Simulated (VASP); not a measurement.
# AlAs (F-43m) in VASP: further runs, part 2 of 2

VASP 6.6.1. Earlier steps stand in the parts before.

## (3) Single point, revPBE+D4 (volume scaled by 0.94)

The input, INCAR:

```
SYSTEM = AlAs
  PREC = Accurate
  ENCUT = 500
  EDIFF = 1E-6
  ISMEAR = -1
  SIGMA = 0.1
  LREAL = .FALSE.
  LASPH = .TRUE.
  NELM = 120
  ALGO = Normal
  ISIF = 2
  LWAVE = .FALSE.
  LCHARG = .FALSE.
  GGA = RE
  IVDW = 13
  NBANDS = 11
  GGA_COMPAT = .FALSE.
```

The input, KPOINTS:

```
regular mesh
0
G
  8 8 8
  0 0 0
```

The input, POSCAR:

```
AlAs
1.0
    0.0000000000      2.7726205221      2.7726205221
    2.7726205221      0.0000000000      2.7726205221
    2.7726205221      2.7726205221      0.0000000000
As Al
1 1
Direct
    0.2500000000      0.2500000000      0.2500000000
    0.0000000000      0.0000000000      0.0000000000
```

Potentials or basis: VASP PAW PBE potentials, release 64 (As, Al).

On the command line:

```console
$ cat potpaw_PBE.64/As/POTCAR potpaw_PBE.64/Al/POTCAR > POTCAR
$ mpirun -np 1 vasp_std > vasp.out
```

Wall time 24 s (1 thread of Intel Xeon 8259CL, shared host); peak memory 0.17 GiB.

The run converged. Its results:

| Property | Result |
| --- | --- |
| Free energy | -9.9813 eV |
| Pressure | 4.6 GPa |
| Band gap on the k mesh | 1.37 eV, indirect (least direct gap 2.66 eV) |
| Dispersion energy per atom | -0.608 eV |

Levels at points of the mesh, in eV from the valence-band top:
```
           k point  band 2  band 3  band 4  band 5  band 6  band 7
(0.00, 0.00, 0.00)    0.00    0.00    0.00    2.66    4.42    4.42
(0.50, 0.00, 0.00)   -5.83   -0.87   -0.87    2.45    4.74    4.74
(0.50, 0.50, 0.00)   -5.63   -2.31   -2.31    1.37    2.35   10.87
```

Caveat: the PAW data sets were made with another functional, which shifts forces and pressure a little.

## (4) Single point, revPBE+D4 (volume scaled by 0.96)

The input, INCAR:

```
  PREC = Accurate
  ENCUT = 500
  EDIFF = 1E-6
  ISMEAR = -1
  SIGMA = 0.1
  LREAL = F
  LASPH = T
  NELM = 120
  ALGO = Normal
  ISIF = 2
  LWAVE = F
  LCHARG = F
  GGA = RE
  IVDW = 13
  NBANDS = 11
  GGA_COMPAT = F
```

The input, KPOINTS:

```
Automatic mesh
0
Gamma
  8 8 8
```

The input, POSCAR:

```
AlAs
1.0
    0.0000000000      2.7921466621      2.7921466621
    2.7921466621      0.0000000000      2.7921466621
    2.7921466621      2.7921466621      0.0000000000
As Al
1 1
Direct
    0.2500000000      0.2500000000      0.2500000000
    0.0000000000      0.0000000000      0.0000000000
```

Potentials or basis: VASP PAW PBE potentials, release 64 (As, Al).

On the command line:

```console
$ cat potpaw_PBE.64/As/POTCAR potpaw_PBE.64/Al/POTCAR > POTCAR
$ mpirun -np 1 vasp_std > vasp.out
```

OUTCAR:

```text
PREC = Accurate
   ENCUT = 500
   EDIFF = 1E-6
   ISMEAR = -1
   LREAL = F
   LASPH = T
   NELM = 120
   ISIF = 2
   GGA = RE
   IVDW = 13

 ion  position               nearest neighbor table
   1  0.250  0.250  0.250-   2 2.42   2 2.42   2 2.42   2 2.42
   2  0.000  0.000  0.000-   1 2.42   1 2.42   1 2.42   1 2.42

  LATTYP: Found a face centered cubic cell.
 ALAT       =     5.5842933242

  Lattice vectors:

 A1 = (   0.0000000000,   2.7921466621,   2.7921466621)
 A2 = (   2.7921466621,   0.0000000000,   2.7921466621)
[... 522 lines left out ...]

  DFT-D4 for vdW energy calculation

  Edisp (eV):   -1.18733

  FORCE on cell =-STRESS in cart. coord.  units (eV):
  Direction    XX          YY          ZZ          XY          YZ          ZX
  --------------------------------------------------------------------------------------
  -------------------------------------------------------------------------------------
  Total       0.72412     0.72412     0.72412    -0.00000    -0.00000    -0.00000
  in kB      26.64872    26.64872    26.64872    -0.00000    -0.00000    -0.00000
  external pressure =       26.65 kB  Pullay stress =        0.00 kB

 VOLUME and BASIS-vectors are now :
 -----------------------------------------------------------------------------
  energy-cutoff  :      500.00
  volume of cell :       43.54
      direct lattice vectors                 reciprocal lattice vectors
     0.000000000  2.792146662  2.792146662    -0.179073688  0.179073688  0.179073688
     2.792146662  0.000000000  2.792146662     0.179073688 -0.179073688  0.179073688
     2.792146662  2.792146662  0.000000000     0.179073688  0.179073688 -0.179073688

 POSITION                                       TOTAL-FORCE (eV/Angst)
 -----------------------------------------------------------------------------------
      1.39607      1.39607      1.39607         0.000000     -0.000000     -0.000000
      0.00000      0.00000      0.00000         0.000000      0.000000      0.000000
 -----------------------------------------------------------------------------------
    total drift:                                0.000000      0.000000      0.000000

  FREE ENERGIE OF THE ION-ELECTRON SYSTEM (eV)
  ---------------------------------------------------
  free  energy   TOTEN  =       -10.0016117448 eV

  energy  without entropy=      -10.0015794342  energy(sigma->0) =      -10.00159559
```

OSZICAR:

```text
N       E                     dE             d eps       ncg     rms          rms(c)
DAV:   1     0.143944181433E+02    0.14394E+02   -0.29330E+03   638   0.523E+02
DAV:   2    -0.802696004778E+01   -0.22421E+02   -0.21618E+02   810   0.865E+01
DAV:   3    -0.900454622045E+01   -0.97759E+00   -0.97609E+00   811   0.179E+01
DAV:   4    -0.901137024831E+01   -0.68240E-02   -0.68237E-02   724   0.180E+00
DAV:   5    -0.901149067364E+01   -0.12043E-03   -0.12042E-03   788   0.230E-01    0.357E+00
DAV:   6    -0.883915984967E+01    0.17233E+00   -0.29565E-01   695   0.202E+00    0.209E+00
DAV:   7    -0.881127678912E+01    0.27883E-01   -0.17237E-01   719   0.169E+00    0.714E-01
DAV:   8    -0.881381847744E+01   -0.25417E-02   -0.12087E-02   686   0.544E-01    0.121E-01
DAV:   9    -0.881404962204E+01   -0.23114E-03   -0.38368E-04   789   0.117E-01    0.718E-02
DAV:  10    -0.881427061562E+01   -0.22099E-03   -0.36748E-04   691   0.103E-01    0.121E-02
DAV:  11    -0.881427721490E+01   -0.65993E-05   -0.36444E-05   775   0.264E-02    0.970E-03
DAV:  12    -0.881427704192E+01    0.17298E-06   -0.35468E-06   698   0.101E-02
   1 F= -.10001612E+02 E0= -.10001596E+02  d E =-.323105E-04
```

stdout:

```text
POSCAR found type information on POSCAR AsAl
 POSCAR found :  2 types and       2 ions
 scaLAPACK will be used
 -----------------------------------------------------------------------------
|                                                                             |
|                                                                             |
|     You enforced a specific xc type in the INCAR file but a different       |
|     I HOPE YOU KNOW WHAT YOU ARE DOING!                                     |
|                                                                             |
 -----------------------------------------------------------------------------

 LDA part: xc-table for (Slater+PW92), standard interpolation
 POSCAR, INCAR and KPOINTS ok, starting setup
 FFT: planning ... GRIDC
 FFT: planning ... GRID_SOFT
 FFT: planning ... GRID
 WAVECAR not read
 entering main loop
```

It took 27 s on 1 thread of Intel Xeon 8259CL, shared host; peak memory 0.17 GiB.

What came out:

```
Free energy                : -10.0016 eV
Pressure                   : 2.7 GPa
Band gap on the k mesh     : 1.41 eV, indirect (least direct gap 2.49 eV)
Dispersion energy per atom : -0.594 eV
```

Levels at points of the mesh, in eV from the valence-band top:
```tsv
k point	band 1	band 2	band 3	band 4	band 5	band 6	band 7	band 8	band 9
(0.00, 0.00, 0.00)	-12.07	0.00	0.00	0.00	2.49	4.38	4.38	4.38	9.07
(0.50, 0.00, 0.00)	-10.56	-5.73	-0.85	-0.85	2.37	4.73	4.73	7.91	11.65
(0.50, 0.50, 0.00)	-9.96	-5.55	-2.26	-2.26	1.41	2.35	10.70	10.70	12.33
```

Caveat: the PAW data sets were made with another functional, which shifts forces and pressure a little. A k mesh can miss the band edges.

## (5) Overview

```csv
task,level,cell,smearing,gap on the mesh (eV),pressure (GPa)
relaxation of cell and atoms,PBEsol+D4,"relaxed from a = 4.003 Å, angles 60.0°, 2 atoms",fermi-dirac 0.05 eV,1.31,0.0
single point,revPBE+D4,"a = 3.921 Å, angles 60.0°, 2 atoms",fermi-dirac 0.1 eV,1.37,4.6
single point,revPBE+D4,"a = 3.949 Å, angles 60.0°, 2 atoms",fermi-dirac 0.1 eV,1.41,2.7
```

Alike in all rows: potentials or basis VASP PAW PBE potentials, release 64 (As, Al); no spin polarisation; k mesh 8 × 8 × 8; cutoff (eV) 500.

Caveats: the PAW data sets were made with another functional, which shifts forces and pressure a little.

Absolute energies hang on the potentials; compare differences alone.
